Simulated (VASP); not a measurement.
# Re (P6_3/mmc) in VASP: a series of runs

The runs below take Re through single point, with PBE.

All numbers are computed with VASP 6.6.1; they aren't measurements. Logs are shortened: lines on timing, memory, paths and dates and some standing lists are left out, and cuts for length are marked.

## 1. The cell of the first run

It takes space group P6_3/mmc (No. 194, hexagonal). Conventional cell: a = 2.766 Å, b = 2.766 Å, c = 8.911 Å, α = 90.00°, β = 90.00°, γ = 120.00°. Re (site symmetry -3m) has 12 Re at 2.74 to 2.77 Å within 3.6 Å. Within 3.6 Å of Re (site symmetry -6m2) lie 12 Re at 2.74 to 2.77 Å.

## 2. Single point, PBE

Input file INCAR:

```
SYSTEM = Re
ALGO     = Fast           ! electronic algorithm
EDIFF    = 1E-6           ! SCF threshold, eV
ENCUT    = 520            ! plane-wave cutoff, eV
GGA      = PE             ! functional
ISIF     = 2              ! what is computed and relaxed
ISMEAR   = -1             ! smearing method
LASPH    = .True.         ! aspherical terms in the spheres
LCHARG   = .False.        ! write CHGCAR
LREAL    = .False.        ! projectors in reciprocal space
LWAVE    = .False.        ! write WAVECAR
NBANDS   = 22             ! bands
NELM     = 100            ! most SCF steps
PREC     = Accurate       ! precision mode
SIGMA    = 0.15           ! smearing width, eV
```

Input file KPOINTS:

```
k-points
0
Gamma
  18 18 6
  0 0 0
```

Input file POSCAR:

```
Re
1.0
    2.7659112125      0.0000000000      0.0000000000
   -1.3829556063      2.3953493747      0.0000000000
    0.0000000000      0.0000000000      8.9105344115
Re
4
Direct
    0.0000000000      0.0000000000      0.0000000000
    0.3333333333      0.6666666667      0.2500000000
    0.0000000000      0.0000000000      0.5000000000
    0.6666666667      0.3333333333      0.7500000000
```

Potentials or basis: VASP PAW PBE potentials, release 64 (Re).

Run with:

```bash
> cat potpaw_PBE.64/Re/POTCAR > POTCAR
> mpirun -np 1 vasp_std > vasp.out
```

OUTCAR:

```text
SYSTEM = Re
   EDIFF = 1E-6
   ENCUT = 520
   GGA = PE
   ISIF = 2
   ISMEAR = -1
   LASPH = .True.
   LREAL = .False.
   NELM = 100
   PREC = Accurate

 ion  position               nearest neighbor table
   1  0.000  0.000  0.000-   2 2.74   4 2.74   4 2.74   2 2.74   4 2.74   2 2.74
   2  0.333  0.667  0.250-   1 2.74   3 2.74   1 2.74   3 2.74   1 2.74   3 2.74
   3  0.000  0.000  0.500-   2 2.74   4 2.74   4 2.74   2 2.74   4 2.74   2 2.74
   4  0.667  0.333  0.750-   1 2.74   3 2.74   1 2.74   3 2.74   1 2.74   3 2.74

  LATTYP: Found a hexagonal cell.
 ALAT       =     2.7659112125
 C/A-ratio  =     3.2215547525

  Lattice vectors:

 A1 = (   2.7659112125,   0.0000000000,   0.0000000000)
 A2 = (  -1.3829556063,   2.3953493747,   0.0000000000)
 A3 = (   0.0000000000,   0.0000000000,   8.9105344115)

Analysis of symmetry for initial positions (statically):
=====================================================================
 Subroutine PRICEL returns:
 Original cell was already a primitive cell.

 Routine SETGRP: Setting up the symmetry group for a
 hexagonal supercell.

 Subroutine GETGRP returns: Found 24 space group operations
 (whereof 12 operations were pure point group operations)
 out of a pool of 24 trial point group operations.

The static configuration has the point symmetry D_3d.
 The point group associated with its full space group is D_6h.

Analysis of symmetry for dynamics (positions and initial velocities):
=====================================================================
 Subroutine PRICEL returns:
 Original cell was already a primitive cell.

 Routine SETGRP: Setting up the symmetry group for a
 hexagonal supercell.

 Subroutine GETGRP returns: Found 24 space group operations
 (whereof 12 operations were pure point group operations)
 out of a pool of 24 trial point group operations.

The dynamic configuration has the point symmetry D_3d.
 The point group associated with its full space group is D_6h.

 Subroutine INISYM returns: Found 24 space group operations
 (whereof 12 operations are pure point group operations),
 and found     1 'primitive' translations

----------------------------------------------------------------------------------------

                                     Primitive cell

  volume of cell :      59.0352

  direct lattice vectors                    reciprocal lattice vectors
     2.765911212  0.000000000  0.000000000     0.361544505  0.208737817  0.000000000
    -1.382955606  2.395349375  0.000000000     0.000000000  0.417475634  0.000000000
     0.000000000  0.000000000  8.910534412     0.000000000  0.000000000  0.112226714

  length of vectors
     2.765911212  2.765911213  8.910534412     0.417475634  0.417475634  0.112226714

  position of ions in fractional coordinates (direct lattice)
     0.000000000  0.000000000  0.000000000
     0.333333333  0.666666667  0.250000000
     0.000000000  0.000000000  0.500000000
     0.666666667  0.333333333  0.750000000

  ion indices of the primitive-cell ions
   primitive index   ion index
                 1           1
                 2           2
                 3           3
                 4           4

----------------------------------------------------------------------------------------

 KPOINTS: k-points

Automatic generation of k-mesh.
 Grid dimensions read from file:
 generate k-points for:   18   18    6

 Generating k-lattice:

  Cartesian coordinates                     Fractional coordinates (reciprocal lattice)
     0.020085806  0.011596545  0.000000000     0.055555556 -0.000000000  0.000000000
     0.000000000  0.023193091  0.000000000     0.000000000  0.055555556  0.000000000
     0.000000000  0.000000000  0.018704452     0.000000000  0.000000000  0.166666667

  Length of vectors
     0.023193091  0.023193091  0.018704452

  Shift w.r.t. Gamma in fractional coordinates (k-lattice)
     0.000000000  0.000000000  0.000000000

 Subroutine IBZKPT returns following result:
 ===========================================

 Found    148 irreducible k-points:

 Following reciprocal coordinates:
            Coordinates               Weight
  0.000000  0.000000  0.000000      1.000000
  0.055556 -0.000000  0.000000      6.000000
  0.111111 -0.000000  0.000000      6.000000
  0.166667  0.000000  0.000000      6.000000
  0.222222  0.000000  0.000000      6.000000
  0.277778  0.000000  0.000000      6.000000
[... 16 lines left out ...]
  0.333333  0.111111  0.000000     12.000000
  0.388889  0.111111  0.000000     12.000000
 [... further k-points ...]
   k-points           NKPTS =    148   k-points in BZ     NKDIM =    148   number of bands    NBANDS=     22
   number of dos      NEDOS =    301   number of ions     NIONS =      4
   total plane-waves  NPLWV =  40320
   dimension x,y,z NGX =    24 NGY =   24 NGZ =   70
   dimension x,y,z NGXF=    48 NGYF=   48 NGZF=  140
   ions per type =               4
   NGX,Y,Z   is equivalent  to a cutoff of  14.43, 14.43, 13.06 a.u.
   NGXF,Y,Z  is equivalent  to a cutoff of  28.85, 28.85, 26.12 a.u.
 SYSTEM =  Re
   PREC   = accura    normal or accurate (medium, high low for compatibility)
   ISTART =      0    job   : 0-new  1-cont  2-samecut
   ICHARG =      2    charge: 1-file 2-atom 10-const
   ISPIN  =      1    spin polarized calculation?
   LNONCOLLINEAR =      F non collinear calculations
   LSORBIT =      F    spin-orbit coupling
   LASPH  =      T    aspherical Exc in radial PAW
   ENCUT  =  520.0 eV  38.22 Ry    6.18 a.u.   5.14  5.14 16.57*2*pi/ulx,y,z
   NELM   =    100;   NELMIN=  2; NELMDL= -5     # of ELM steps
   EDIFF  = 0.1E-05   stopping-criterion for ELM
   LREAL  =      F    real-space projection
   EDIFFG = 0.1E-04   stopping-criterion for IOM
   NSW    =      0    number of steps for IOM
   IBRION =     -1    ionic relax: 0-MD 1-quasi-New 2-CG
   NFREE  =      0    steps in history (QN), initial steepest desc. (CG)
   ISIF   =      2    stress and relaxation
   ISYM   =      2    0-nonsym 1-usesym 2-fastsym
   POTIM  = 0.5000    time-step for ionic-motion
   TEBEG  =    0.0;   TEEND  =   0.0 temperature during run
   PSTRESS=    0.0 pullay stress
   NELECT =      28.0000    total number of electrons
   NUPDOWN=      -1.0000    fix difference up-down
   EMIN   =  10.00;   EMAX   =-10.00  energy-range for DOS
   EFERMI =   0.00;   METHOD = LEGACY
   ISMEAR =    -1;   SIGMA  =   0.15  broadening in eV -4-tet -1-fermi 0-gaus
   EFERMI_NEDOS =   21; number of points for ismear=-14 and -15
   IALGO  =     68    algorithm
   IMIX   =      4    mixing-type and parameters
     AMIX     =   0.40;   BMIX     =  1.00
     AMIX_MAG =   1.60;   BMIX_MAG =  1.00
  volume/ion in A,a.u.               =      14.76        99.60
  Fermi-wavevector in a.u.,A,eV,Ry     =   1.276705  2.412623 22.177165  1.629976
  Thomas-Fermi vector in A             =   2.409346
   LORBIT       =      0    0 simple, 1 ext, 2 COOP (PROOUT), +10 PAW based schemes
   GGA     = PE    functional components
   LHFCALC =     F    Hartree Fock is set to
   AEXX    =    0.0000 exact exchange contribution
   IVDW    =     0    specifies the selected vdW correction
   LEPSILON=     F    determine dielectric tensor
   LRPA    =     F    only Hartree local field effects (RPA)
 non-spin polarized calculation
 RMM-DIIS sequential band-by-band and
  energy-cutoff  :      520.00
  volume of cell :       59.04
 maximum number of plane-waves:      1606
 NGX is ok and might be reduce to    24

 number of electron      27.9999999 magnetization

 Free energy of the ion-electron system (eV)
  ---------------------------------------------------
  ext. energy  EPLUGINS =         0.00000000
  ---------------------------------------------------
  free energy    TOTEN  =       -49.80154793 eV

  energy without entropy =      -49.58099444  energy(sigma->0) =      -49.69127119

 E-fermi :   7.9667     XC(G=0): -13.7129

 val. band max:        7.9647400101   @ k =   0.1667   0.0556   0.0000
 cond. band min:       7.9764668156   @ k =   0.0556  -0.0000   0.0000
 fundamental gap:      0.0117268055
 Fermi energy:         7.9666862823

 k-point     1 :       0.0000    0.0000    0.0000
  band No.  band energies     occupation
      1      -1.9975      2.00000
      2       0.3255      2.00000
      3       0.3871      2.00000
      4       1.2667      2.00000
      5       5.4236      2.00000
      6       5.5180      2.00000
[... 14 lines left out ...]
     21      10.4472      0.00000
     22      10.4509      0.00000

 k-point     2 :       0.0556   -0.0000    0.0000
  band No.  band energies     occupation
      1      -1.8712      2.00000
      2       0.4443      2.00000
      3       0.5050      2.00000
      4       1.3880      2.00000
      5       5.2430      2.00000
      6       5.4281      2.00000
[... 14 lines left out ...]
     21      10.4242      0.00000
     22      10.4693      0.00000

 k-point     3 :       0.1111   -0.0000    0.0000
  band No.  band energies     occupation
      1      -1.5028      2.00000
      2       0.7784      2.00000
      3       0.8358      2.00000
      4       1.7311      2.00000
      5       4.8535      2.00000
      6       5.1892      2.00000
[... 14 lines left out ...]
     21      10.3689      0.00000
     22      10.5591      0.00000

 k-point     4 :       0.1667    0.0000    0.0000
  band No.  band energies     occupation
      1      -0.9264      2.00000
      2       1.2479      2.00000
      3       1.2975      2.00000
      4       2.2217      2.00000
      5       4.4428      2.00000
      6       4.8650      2.00000
[... 14 lines left out ...]
     21      10.4795      0.00000
     22      10.7378      0.00000

 k-point     5 :       0.2222    0.0000    0.0000
  band No.  band energies     occupation
      1      -0.2061      2.00000
      2       1.6812      2.00000
      3       1.7183      2.00000
      4       2.6809      2.00000
      5       4.1428      2.00000
      6       4.5029      2.00000
[... 14 lines left out ...]
     21      10.9561      0.00000
     22      10.9957      0.00000

 k-point     6 :       0.2778    0.0000    0.0000
  band No.  band energies     occupation
      1       0.5433      2.00000
      2       1.8563      2.00000
      3       1.9238      2.00000
      4       2.8159      2.00000
      5       3.9708      2.00000
      6       4.1188      2.00000
[... 14 lines left out ...]
     21      11.3093      0.00000
     22      11.3951      0.00000

 k-point     7 :       0.3333    0.0000    0.0000
  band No.  band energies     occupation
      1       1.1114      2.00000
      2       1.7500      2.00000
      3       1.9788      2.00000
      4       2.6942      2.00000
      5       3.7495      2.00000
      6       3.7566      2.00000
[... 324 lines left out ...]
      6       4.4090      2.00000
[... 14 lines left out ...]
     21      10.8613      0.00000
     22      11.1625      0.00000

 k-point    21 :       0.2222    0.1111    0.0000
  band No.  band energies     occupation
      1       0.8866      2.00000
      2       2.1267      2.00000
      3       2.1853      2.00000
      4       3.1456      2.00000
      5       4.0662      2.00000
      6       4.1655      2.00000
[... 14 lines left out ...]
     21      11.2408      0.00000
     22      11.4919      0.00000

 k-point    22 :       0.2778    0.1111    0.0000
  band No.  band energies     occupation
      1       1.4831      2.00000
      2       2.0361      2.00000
      3       2.3082      2.00000
      4       2.9631      2.00000
      5       3.8926      2.00000
      6       3.9290      2.00000
[... 14 lines left out ...]
     21      11.6819      0.00000
     22      12.0253      0.00000

 k-point    23 :       0.3333    0.1111    0.0000
  band No.  band energies     occupation
      1       1.6527      2.00000
      2       1.8328      2.00000
      3       2.4270      2.00000
      4       2.9425      2.00000
      5       3.7307      2.00000
      6       3.7794      2.00000
[... 14 lines left out ...]
     21      12.1692      0.00000
     22      12.8549      0.00000

 k-point    24 :       0.3889    0.1111    0.0000
  band No.  band energies     occupation
      1       1.6305      2.00000
      2       1.6674      2.00000
      3       2.3467      2.00000
      4       3.0573      2.00000
      5       3.6171      2.00000
      6       3.7556      2.00000
[... 14 lines left out ...]
     21      12.8279      0.00000
     22      13.7469      0.00000

 [... further k-points ...]

------------------------ aborting loop because EDIFF is reached ----------------------------------------

  FORCE on cell =-STRESS in cart. coord.  units (eV):
  Direction    XX          YY          ZZ          XY          YZ          ZX
  --------------------------------------------------------------------------------------
  -------------------------------------------------------------------------------------
  Total        1.6964790      1.6964790      1.6599285     -0.0000000      0.0000000     -0.0000000
  in kB       46.0413668     46.0413668     45.0494103     -0.0000000      0.0000000     -0.0000000
  external PRESSURE =      45.7107146 kB  Pullay stress =       0.0000000 kB

 VOLUME and BASIS-vectors are now :
 -----------------------------------------------------------------------------
  energy-cutoff  :      520.00
  volume of cell :       59.04
      direct lattice vectors                 reciprocal lattice vectors
     2.765911212  0.000000000  0.000000000     0.361544505  0.208737817  0.000000000
    -1.382955606  2.395349375  0.000000000     0.000000000  0.417475634  0.000000000
     0.000000000  0.000000000  8.910534412     0.000000000  0.000000000  0.112226714

 POSITION                                       TOTAL-FORCE (eV/Angst)
 -----------------------------------------------------------------------------------
      0.00000      0.00000      0.00000         0.000000      0.000000      0.000000
     -0.00000      1.59690      2.22763         0.000000      0.000000      0.000000
      0.00000      0.00000      4.45527         0.000000      0.000000      0.000000
      1.38296      0.79845      6.68290        -0.000000      0.000000     -0.000000
 -----------------------------------------------------------------------------------
    total drift:                               -0.000000      0.000000      0.000000

  FREE ENERGIE OF THE ION-ELECTRON SYSTEM (eV)
  ---------------------------------------------------
  free  energy   TOTEN  =       -49.8015479304 eV

  energy  without entropy=      -49.5809944403  energy(sigma->0) =      -49.69127119
```

Wall time 2.3 min (1 thread of Intel Xeon 6975P-C (Granite Rapids), shared host); peak memory 0.3 GiB.

Results:

* Free energy: -49.8015 eV
* Pressure: 4.6 GPa
* Band gap on the k mesh: zero (bands 14 and 15 overlap by 2.53 eV)

Stress tensor (GPa, compression positive):
```
4.60 0.00 0.00
0.00 4.60 0.00
0.00 0.00 4.50
```

Levels at points of the mesh, in eV from the Fermi level:
```tsv
k point	band 10	band 11	band 12	band 13	band 14	band 15	band 16	band 17	band 18	band 19
(0.00, 0.00, 0.00)	-1.94	-1.62	-1.26	-1.26	-1.14	-1.14	0.52	0.60	0.60	1.46
(0.50, 0.00, 0.00)	-2.07	-0.83	0.28	0.28	1.11	2.09	3.84	3.88	4.02	4.09
(0.00, 0.00, 0.50)	-1.78	-1.48	-1.48	-1.48	-1.48	-1.11	-1.11	1.14	1.14	1.14
(0.50, 0.00, 0.50)	-1.46	-0.69	-0.69	0.26	0.26	2.68	2.68	3.91	3.92	4.32
```

Caveat: the cell stands under pressure; spin-orbit coupling is left out, which moves the levels of the heavy elements.

[end of part 1 of 2]
